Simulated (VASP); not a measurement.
Mg2Se: single point with PBE

Mg2Se:

```
Mg Se
1.0
     0.00000    3.36773    3.36773
     3.36773    0.00000    3.36773
     3.36773    3.36773    0.00000
Mg Se
2 1
Direct
  0.75000 0.75000 0.75000
  0.50000 0.50000 0.50000
  0.00000 0.00000 0.00000
```

| Item | Value |
| --- | --- |
| Program | VASP 6.6.1 |
| Task | single point |
| Functional | PBE |
| Potentials or basis | VASP PAW PBE potentials, release 64 (Mg, Se) |
| Cutoff | 520 eV |
| k mesh | 6 × 6 × 6 |
| Occupations | gaussian, width 0.1 eV |
| Spin | no spin polarisation |

* Pressure: 0.2 GPa
* Band gap on the k mesh: 0.71 eV, direct

Levels at points of the mesh, in eV from the valence-band top:
```
           k point  band 1  band 2  band 3  band 4  band 5  band 6  band 7  band 8  band 9  band 10
(0.00, 0.00, 0.00)  -13.31   -3.13   -2.61   -2.61   -2.61    2.52    2.52    2.52    5.05     5.05
(0.50, 0.00, 0.00)  -13.04   -5.52   -2.86   -2.86   -0.74    1.68    1.77    1.77    5.32     6.68
(0.50, 0.50, 0.00)  -12.96   -5.04   -3.52   -3.52   -1.94    0.91    4.17    4.17    4.17     6.65
```

Run time: 19 s on 1 thread of AMD EPYC 7R13 Processor (Zen 3), with other jobs on the host, peak memory 0.17 GiB.

A k mesh can miss the band edges.
